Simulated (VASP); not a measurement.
# GdN (P4/nmm) in VASP: single point with PBE+U

Aim: the single point of GdN with PBE+U.

Everything below comes from runs of VASP 6.6.1. Logs are shortened: lines on timing, memory, paths and dates and some standing lists are left out, and cuts for length are marked.

**1. The cell of the first run**

Symmetry: P4/nmm, No. 129, tetragonal system. The conventional cell has a = 4.325 Å, b = 4.325 Å, c = 3.594 Å, α = 90.00°, β = 90.00°, γ = 90.00°. Gd (site symmetry 4mm) has 4 N at 2.33 Å within 3.1 Å. N (site symmetry -4m2) has 4 Gd at 2.33 Å and 4 N at 3.06 Å within 3.1 Å.

**2. Single point, PBE+U**

Input file INCAR:

```
PREC = Accurate
ENCUT = 520
EDIFF = 1E-7
ISMEAR = 0
SIGMA = 0.05
LREAL = F
LASPH = T
NELM = 150
ALGO = Normal
ISIF = 2
LWAVE = F
LCHARG = F
LMAXMIX = 6
LDAU = T
LDAUTYPE = 2
LDAUL = 3 -1
LDAUU = 6 0
LDAUJ = 0 0
LDAUPRINT = 1
GGA = PE
NBANDS = 31
```

Input file KPOINTS:

```
Automatic mesh
0
Gamma
  8 8 8
```

Input file POSCAR:

```
GdN
1.0
    4.3247826489      0.0000000000      0.0000000000
    0.0000000000      4.3247826489      0.0000000000
    0.0000000000      0.0000000000      3.5938191369
Gd N
2 2
Direct
    0.5000000000      0.0000000000      0.2439616392
    0.0000000000      0.5000000000      0.7560383608
    0.0000000000      0.0000000000      0.0000000000
    0.5000000000      0.5000000000      0.0000000000
```

Potentials or basis: VASP PAW PBE potentials, release 64 (Gd, N).

Command:

```sh
cat potpaw_PBE.64/Gd/POTCAR potpaw_PBE.64/N/POTCAR > POTCAR
mpirun -np 1 vasp_std > vasp.out
```

OUTCAR:

```text
PREC = Accurate
   ENCUT = 520
   EDIFF = 1E-7
   ISMEAR = 0
   LREAL = F
   LASPH = T
   NELM = 150
   ISIF = 2
   GGA = PE

 ion  position               nearest neighbor table
   1  0.500  0.000  0.244-   3 2.33   4 2.33   4 2.33   3 2.33   2 3.53   2 3.53   2 3.53   2 3.53

   2  0.000  0.500  0.756-   3 2.33   4 2.33   3 2.33   4 2.33   1 3.53   1 3.53   1 3.53   1 3.53

   3  0.000  0.000  0.000-   1 2.33   2 2.33   2 2.33   1 2.33
   4  0.500  0.500  0.000-   1 2.33   2 2.33   1 2.33   2 2.33

  LATTYP: Found a simple tetragonal cell.
 ALAT       =     4.3247826489
 C/A-ratio  =     0.8309826016

  Lattice vectors:

 A1 = (   4.3247826489,   0.0000000000,   0.0000000000)
 A2 = (   0.0000000000,   4.3247826489,   0.0000000000)
 A3 = (   0.0000000000,   0.0000000000,   3.5938191369)

Analysis of symmetry for initial positions (statically):
=====================================================================
 Subroutine PRICEL returns:
 Original cell was already a primitive cell.

 Routine SETGRP: Setting up the symmetry group for a
 simple tetragonal supercell.

 Subroutine GETGRP returns: Found 16 space group operations
 (whereof  8 operations were pure point group operations)
 out of a pool of 16 trial point group operations.

The static configuration has the point symmetry D_2d.
 The point group associated with its full space group is D_4h.

Analysis of symmetry for dynamics (positions and initial velocities):
=====================================================================
 Subroutine PRICEL returns:
 Original cell was already a primitive cell.

 Routine SETGRP: Setting up the symmetry group for a
 simple tetragonal supercell.

 Subroutine GETGRP returns: Found 16 space group operations
 (whereof  8 operations were pure point group operations)
 out of a pool of 16 trial point group operations.

The dynamic configuration has the point symmetry D_2d.
 The point group associated with its full space group is D_4h.

 Subroutine INISYM returns: Found 16 space group operations
 (whereof  8 operations are pure point group operations),
 and found     1 'primitive' translations

----------------------------------------------------------------------------------------

                                     Primitive cell

  volume of cell :      67.2179

  direct lattice vectors                    reciprocal lattice vectors
     4.324782649  0.000000000  0.000000000     0.231225493  0.000000000  0.000000000
     0.000000000  4.324782649  0.000000000     0.000000000  0.231225493  0.000000000
[... 151 lines left out ...]
  0.0000  0.0000 -0.0000  0.0000  0.0255  0.0000  0.0927
  0.0000  0.0000 -0.0000 -0.0000  0.0000  0.0242  0.0000
  0.0000 -0.0000 -0.0000  0.0000  0.0927  0.0000  0.7843

 occupancies and eigenvectors

  o =  0.0143  v = -0.1195 -0.0000 -0.9928 -0.0000  0.0000 -0.0000 -0.0000  0.0000  0.0000  0.0000  0.0000  0.0000  0.0000  0.0000      0.0000  0.0000  0.0000  0.0000  0.0000  0.0000  0.0000  0.0000  0.0000  0.0000  0.0000  0.0000  0.0000  0.0000
  o =  0.0143  v =  0.0000  0.0000  0.0000  0.0000  0.0000  0.0000  0.0000 -0.1195 -0.0000 -0.9928 -0.0000  0.0000 -0.0000 -0.0000      0.0000  0.0000  0.0000  0.0000  0.0000  0.0000  0.0000  0.0000  0.0000  0.0000  0.0000  0.0000  0.0000  0.0000
  o =  0.0143  v =  0.0000 -0.0000  0.0000 -0.0000  0.9928  0.0000 -0.1195  0.0000  0.0000  0.0000  0.0000  0.0000  0.0000  0.0000      0.0000  0.0000  0.0000  0.0000  0.0000  0.0000  0.0000  0.0000  0.0000  0.0000  0.0000  0.0000  0.0000  0.0000
  o =  0.0143  v =  0.0000  0.0000  0.0000  0.0000  0.0000  0.0000  0.0000  0.0000 -0.0000  0.0000 -0.0000  0.9928  0.0000 -0.1195      0.0000  0.0000  0.0000  0.0000  0.0000  0.0000  0.0000  0.0000  0.0000  0.0000  0.0000  0.0000  0.0000  0.0000
  o =  0.0242  v =  0.0000  0.0000  0.0000  0.0000  0.0000 -1.0000 -0.0000  0.0000  0.0000  0.0000  0.0000  0.0000  0.0000  0.0000      0.0000  0.0000  0.0000  0.0000  0.0000  0.0000  0.0000  0.0000  0.0000  0.0000  0.0000  0.0000  0.0000  0.0000
  o =  0.0242  v =  0.0000  0.0000  0.0000  0.0000  0.0000  0.0000  0.0000  0.0000  0.0000  0.0000  0.0000  0.0000 -1.0000 -0.0000      0.0000  0.0000  0.0000  0.0000  0.0000  0.0000  0.0000  0.0000  0.0000  0.0000  0.0000  0.0000  0.0000  0.0000
  o =  0.7955  v = -0.0000 -0.0000 -0.0000 -0.0000  0.1195  0.0000  0.9928  0.0000  0.0000  0.0000  0.0000  0.0000  0.0000  0.0000      0.0000  0.0000  0.0000  0.0000  0.0000  0.0000  0.0000  0.0000  0.0000  0.0000  0.0000  0.0000  0.0000  0.0000
  o =  0.7955  v =  0.0000  0.0000  0.0000  0.0000  0.0000  0.0000  0.0000  0.9928  0.0000 -0.1195 -0.0000  0.0000  0.0000  0.0000      0.0000  0.0000  0.0000  0.0000  0.0000  0.0000  0.0000  0.0000  0.0000  0.0000  0.0000  0.0000  0.0000  0.0000
  o =  0.7955  v =  0.0000  0.0000  0.0000  0.0000  0.0000  0.0000  0.0000 -0.0000 -0.0000 -0.0000 -0.0000  0.1195  0.0000  0.9928      0.0000  0.0000  0.0000  0.0000  0.0000  0.0000  0.0000  0.0000  0.0000  0.0000  0.0000  0.0000  0.0000  0.0000
  o =  0.7955  v =  0.9928  0.0000 -0.1195 -0.0000  0.0000  0.0000  0.0000  0.0000  0.0000  0.0000  0.0000  0.0000  0.0000  0.0000      0.0000  0.0000  0.0000  0.0000  0.0000  0.0000  0.0000  0.0000  0.0000  0.0000  0.0000  0.0000  0.0000  0.0000
  o =  0.9820  v =  0.0000  0.0000  0.0000  0.0000  0.0000  0.0000  0.0000  0.0000 -1.0000  0.0000  0.0000 -0.0000 -0.0000 -0.0000      0.0000  0.0000  0.0000  0.0000  0.0000  0.0000  0.0000  0.0000  0.0000  0.0000  0.0000  0.0000  0.0000  0.0000
  o =  0.9820  v =  0.0000 -1.0000  0.0000  0.0000 -0.0000 -0.0000 -0.0000  0.0000  0.0000  0.0000  0.0000  0.0000  0.0000  0.0000      0.0000  0.0000  0.0000  0.0000  0.0000  0.0000  0.0000  0.0000  0.0000  0.0000  0.0000  0.0000  0.0000  0.0000
  o =  0.9850  v =  0.0000  0.0000  0.0000  0.0000  0.0000  0.0000  0.0000 -0.0000 -0.0000  0.0000 -1.0000 -0.0000 -0.0000 -0.0000      0.0000  0.0000  0.0000  0.0000  0.0000  0.0000  0.0000  0.0000  0.0000  0.0000  0.0000  0.0000  0.0000  0.0000
  o =  0.9850  v = -0.0000 -0.0000  0.0000 -1.0000 -0.0000 -0.0000 -0.0000  0.0000  0.0000  0.0000  0.0000  0.0000  0.0000  0.0000      0.0000  0.0000  0.0000  0.0000  0.0000  0.0000  0.0000  0.0000  0.0000  0.0000  0.0000  0.0000  0.0000  0.0000

atom =   2  type =  1  l = 3

 onsite density matrix

spin component  1

  0.7843  0.0000 -0.0927  0.0000  0.0000  0.0000  0.0000
  0.0000  0.9820 -0.0000  0.0000  0.0000  0.0000 -0.0000
 -0.0927 -0.0000  0.0255 -0.0000 -0.0000 -0.0000 -0.0000
  0.0000  0.0000 -0.0000  0.9850  0.0000  0.0000  0.0000
  0.0000  0.0000 -0.0000  0.0000  0.0255  0.0000  0.0927
  0.0000  0.0000 -0.0000  0.0000  0.0000  0.0242  0.0000
  0.0000 -0.0000 -0.0000  0.0000  0.0927  0.0000  0.7843

spin component  2

  0.7843  0.0000 -0.0927  0.0000  0.0000  0.0000  0.0000
  0.0000  0.9820 -0.0000  0.0000  0.0000  0.0000 -0.0000
 -0.0927 -0.0000  0.0255 -0.0000 -0.0000 -0.0000 -0.0000
  0.0000  0.0000 -0.0000  0.9850  0.0000  0.0000  0.0000
  0.0000  0.0000 -0.0000  0.0000  0.0255  0.0000  0.0927
  0.0000  0.0000 -0.0000  0.0000  0.0000  0.0242  0.0000
  0.0000 -0.0000 -0.0000  0.0000  0.0927  0.0000  0.7843

 occupancies and eigenvectors

  o =  0.0143  v =  0.0000  0.0000  0.0000  0.0000  0.0000  0.0000  0.0000  0.0000 -0.0000  0.0000  0.0000  0.9928 -0.0000 -0.1195      0.0000  0.0000  0.0000  0.0000  0.0000  0.0000  0.0000  0.0000  0.0000  0.0000  0.0000  0.0000  0.0000  0.0000
  o =  0.0143  v =  0.0000 -0.0000  0.0000  0.0000  0.9928 -0.0000 -0.1195  0.0000  0.0000  0.0000  0.0000  0.0000  0.0000  0.0000      0.0000  0.0000  0.0000  0.0000  0.0000  0.0000  0.0000  0.0000  0.0000  0.0000  0.0000  0.0000  0.0000  0.0000
  o =  0.0143  v = -0.1195  0.0000 -0.9928  0.0000  0.0000  0.0000  0.0000  0.0000  0.0000  0.0000  0.0000  0.0000  0.0000  0.0000      0.0000  0.0000  0.0000  0.0000  0.0000  0.0000  0.0000  0.0000  0.0000  0.0000  0.0000  0.0000  0.0000  0.0000
  o =  0.0143  v =  0.0000  0.0000  0.0000  0.0000  0.0000  0.0000  0.0000 -0.1195  0.0000 -0.9928  0.0000  0.0000  0.0000  0.0000      0.0000  0.0000  0.0000  0.0000  0.0000  0.0000  0.0000  0.0000  0.0000  0.0000  0.0000  0.0000  0.0000  0.0000
  o =  0.0242  v =  0.0000  0.0000  0.0000  0.0000  0.0000  0.0000  0.0000  0.0000  0.0000  0.0000 -0.0000  0.0000  1.0000 -0.0000      0.0000  0.0000  0.0000  0.0000  0.0000  0.0000  0.0000  0.0000  0.0000  0.0000  0.0000  0.0000  0.0000  0.0000
  o =  0.0242  v =  0.0000  0.0000  0.0000 -0.0000  0.0000  1.0000 -0.0000  0.0000  0.0000  0.0000  0.0000  0.0000  0.0000  0.0000      0.0000  0.0000  0.0000  0.0000  0.0000  0.0000  0.0000  0.0000  0.0000  0.0000  0.0000  0.0000  0.0000  0.0000
  o =  0.7955  v =  0.0000  0.0000  0.0000  0.0000  0.0000  0.0000  0.0000 -0.9928  0.0000  0.1195 -0.0000 -0.0000 -0.0000 -0.0000      0.0000  0.0000  0.0000  0.0000  0.0000  0.0000  0.0000  0.0000  0.0000  0.0000  0.0000  0.0000  0.0000  0.0000
  o =  0.7955  v = -0.9928  0.0000  0.1195 -0.0000 -0.0000 -0.0000 -0.0000  0.0000  0.0000  0.0000  0.0000  0.0000  0.0000  0.0000      0.0000  0.0000  0.0000  0.0000  0.0000  0.0000  0.0000  0.0000  0.0000  0.0000  0.0000  0.0000  0.0000  0.0000
  o =  0.7955  v =  0.0000  0.0000  0.0000 -0.0000  0.1195 -0.0000  0.9928  0.0000  0.0000  0.0000  0.0000  0.0000  0.0000  0.0000      0.0000  0.0000  0.0000  0.0000  0.0000  0.0000  0.0000  0.0000  0.0000  0.0000  0.0000  0.0000  0.0000  0.0000
  o =  0.7955  v =  0.0000  0.0000  0.0000  0.0000  0.0000  0.0000  0.0000  0.0000 -0.0000  0.0000  0.0000  0.1195  0.0000  0.9928      0.0000  0.0000  0.0000  0.0000  0.0000  0.0000  0.0000  0.0000  0.0000  0.0000  0.0000  0.0000  0.0000  0.0000
  o =  0.9820  v =  0.0000  0.0000  0.0000  0.0000  0.0000  0.0000  0.0000  0.0000  1.0000  0.0000 -0.0000  0.0000 -0.0000 -0.0000      0.0000  0.0000  0.0000  0.0000  0.0000  0.0000  0.0000  0.0000  0.0000  0.0000  0.0000  0.0000  0.0000  0.0000
  o =  0.9820  v =  0.0000  1.0000  0.0000 -0.0000  0.0000  0.0000  0.0000  0.0000  0.0000  0.0000  0.0000  0.0000  0.0000  0.0000      0.0000  0.0000  0.0000  0.0000  0.0000  0.0000  0.0000  0.0000  0.0000  0.0000  0.0000  0.0000  0.0000  0.0000
  o =  0.9850  v =  0.0000  0.0000  0.0000  0.0000  0.0000  0.0000  0.0000  0.0000  0.0000  0.0000  1.0000 -0.0000 -0.0000 -0.0000      0.0000  0.0000  0.0000  0.0000  0.0000  0.0000  0.0000  0.0000  0.0000  0.0000  0.0000  0.0000  0.0000  0.0000
  o =  0.9850  v =  0.0000  0.0000  0.0000  1.0000 -0.0000  0.0000  0.0000  0.0000  0.0000  0.0000  0.0000  0.0000  0.0000  0.0000      0.0000  0.0000  0.0000  0.0000  0.0000  0.0000  0.0000  0.0000  0.0000  0.0000  0.0000  0.0000  0.0000  0.0000

 number of electron      45.9999995 magnetization

 Free energy of the ion-electron system (eV)
  ---------------------------------------------------
  ext. energy  EPLUGINS =         0.00000000
  ---------------------------------------------------
  free energy    TOTEN  =       -20.17374879 eV

  energy without entropy =      -20.16833937  energy(sigma->0) =      -20.17104408

 E-fermi :   3.5958     XC(G=0): -11.0545

 val. band max:        3.5867755710   @ k =   0.2500   0.1250   0.1250
 cond. band min:       3.6060519900   @ k =   0.3750   0.3750   0.1250
 fundamental gap:      0.0192764190
 Fermi energy:         3.5957735792

 k-point     1 :       0.0000    0.0000    0.0000
  band No.  band energies     occupation
      1     -38.4060      2.00000
      2     -38.2709      2.00000
      3     -17.3612      2.00000
      4     -16.9229      2.00000
      5     -16.2453      2.00000
      6     -16.2453      2.00000
[... 805 lines left out ...]
     30       5.5619      0.00000
     31       5.7444      0.00000

 [... further k-points ...]

------------------------ aborting loop because EDIFF is reached ----------------------------------------

  FORCE on cell =-STRESS in cart. coord.  units (eV):
  Direction    XX          YY          ZZ          XY          YZ          ZX
  --------------------------------------------------------------------------------------
  -------------------------------------------------------------------------------------
  Total       -1.9015259     -1.9015259     -0.3413650      0.0000000      0.0000000      0.0000000
  in kB      -45.3239800    -45.3239800     -8.1366336      0.0000000      0.0000000      0.0000000
  external PRESSURE =     -32.9281978 kB  Pullay stress =       0.0000000 kB

 VOLUME and BASIS-vectors are now :
 -----------------------------------------------------------------------------
  energy-cutoff  :      520.00
  volume of cell :       67.22
      direct lattice vectors                 reciprocal lattice vectors
     4.324782649  0.000000000  0.000000000     0.231225493  0.000000000  0.000000000
     0.000000000  4.324782649  0.000000000     0.000000000  0.231225493  0.000000000
     0.000000000  0.000000000  3.593819137     0.000000000  0.000000000  0.278255516

 POSITION                                       TOTAL-FORCE (eV/Angst)
 -----------------------------------------------------------------------------------
      2.16239      0.00000      0.87675         0.000000     -0.000000      0.109388
      0.00000      2.16239      2.71707        -0.000000      0.000000     -0.109388
      0.00000      0.00000      0.00000         0.000000     -0.000000      0.000000
      2.16239      2.16239      0.00000         0.000000     -0.000000      0.000000
 -----------------------------------------------------------------------------------
    total drift:                                0.000000      0.000000     -0.000000

  FREE ENERGIE OF THE ION-ELECTRON SYSTEM (eV)
  ---------------------------------------------------
  free  energy   TOTEN  =       -20.1737487850 eV

  energy  without entropy=      -20.1683393724  energy(sigma->0) =      -20.17104408
```

It took 12 min on 1 thread of Intel Xeon Platinum 8488C (Sapphire Rapids), shared host; peak memory 0.29 GiB.

What came out:

* Free energy: -20.1737 eV
* Pressure: -3.3 GPa
* Largest force: 0.109 eV/Å
* Band gap on the k mesh: zero (bands 23 and 24 overlap by 0.96 eV)

Forces on the atoms (eV/Å):
```
Gd   0.000  0.000  0.109
Gd   0.000  0.000 -0.109
N    0.000  0.000  0.000
N    0.000  0.000  0.000
```

Eigenvalues of the final occupation matrices:
```tsv
site	spin	trace	eigenvalues
site 1 f	1	3.61	0.01 0.01 0.02 0.80 0.80 0.98 0.98
site 1 f	2	3.61	0.01 0.01 0.02 0.80 0.80 0.98 0.98
site 2 f	1	3.61	0.01 0.01 0.02 0.80 0.80 0.98 0.98
site 2 f	2	3.61	0.01 0.01 0.02 0.80 0.80 0.98 0.98
```

Caveat: the cell stands under tension; spin-orbit coupling is left out, which moves the levels of the heavy elements; the run has no spin polarisation; U without spin polarisation on a metal has little footing. Spin polarisation is off, so any magnetic state and its effect on volume and gap are missing.
